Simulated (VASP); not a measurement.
Input of a VASP 6.6.1 run:

Contents of POSCAR:

```
SnO
1.0
    3.8494000000      0.0000000000      0.0000000000
    0.0000000000      3.8494000000      0.0000000000
    0.0000000000      0.0000000000      4.8940000000
Sn O
2 2
Direct
    0.5000000000      0.0000000000      0.2377000000
    0.0000000000      0.5000000000      0.7623000000
    0.0000000000      0.0000000000      0.0000000000
    0.5000000000      0.5000000000      0.0000000000
```

The input INCAR.step1:

```
SYSTEM = SnO
  PREC = Accurate
  ENCUT = 660
  ISMEAR = -1
  SIGMA = 0.1
  LREAL = .FALSE.
  LASPH = .TRUE.
  NELM = 120
  NBANDS = 28
  GGA = PE
  ALGO = Normal
  EDIFF = 1E-5
  LWAVE = .TRUE.
  LCHARG = .FALSE.
  GGA_COMPAT = .FALSE.
```

INCAR.step2

```
SYSTEM = SnO
  PREC = Accurate
  ENCUT = 660
  EDIFF = 1E-6
  ISMEAR = -1
  SIGMA = 0.1
  LREAL = .FALSE.
  LASPH = .TRUE.
  NELM = 120
  ALGO = Normal
  ISIF = 2
  LWAVE = .FALSE.
  LCHARG = .FALSE.
  METAGGA = R2SCAN
  LMIXTAU = .TRUE.
  NBANDS = 28
  ISTART = 1
  GGA_COMPAT = .FALSE.
```

The input KPOINTS:

```
regular mesh
0
G
  3 3 2
  0 0 0
```

Potentials or basis: VASP PAW PBE potentials, release 64 (Sn_d, O).

The run is started by

```console
$ cat potpaw_PBE.64/Sn_d/POTCAR potpaw_PBE.64/O/POTCAR > POTCAR
$ cp INCAR.step1 INCAR
$ mpirun -np 1 vasp_std > vasp.out
$ cp INCAR.step2 INCAR
$ mpirun -np 1 vasp_std > vasp.out
```

Estimate the pressure.

-2.8 GPa.

Predict the band gap on the k mesh.

1.29 eV (least direct gap 2.37 eV).

What does it give for the largest force?

0.407 eV/Å.

Forces in eV/Å, atoms in the order of the input:
```
Sn   0.000  0.000 -0.407
Sn   0.000  0.000  0.407
O    0.000  0.000  0.000
O    0.000  0.000  0.000
```

Caveat: the k points lie up to 0.64 Å⁻¹ apart; the PAW data sets were made with another functional, which shifts forces and pressure a little; spin-orbit coupling is left out, which moves the levels of the heavy elements. A k mesh can miss the band edges.

Timing: the r2SCAN single point behind this (4 atoms in its input) took 65 s on one MPI rank of Intel Xeon 8481C. The host was shared, so the time is rough.
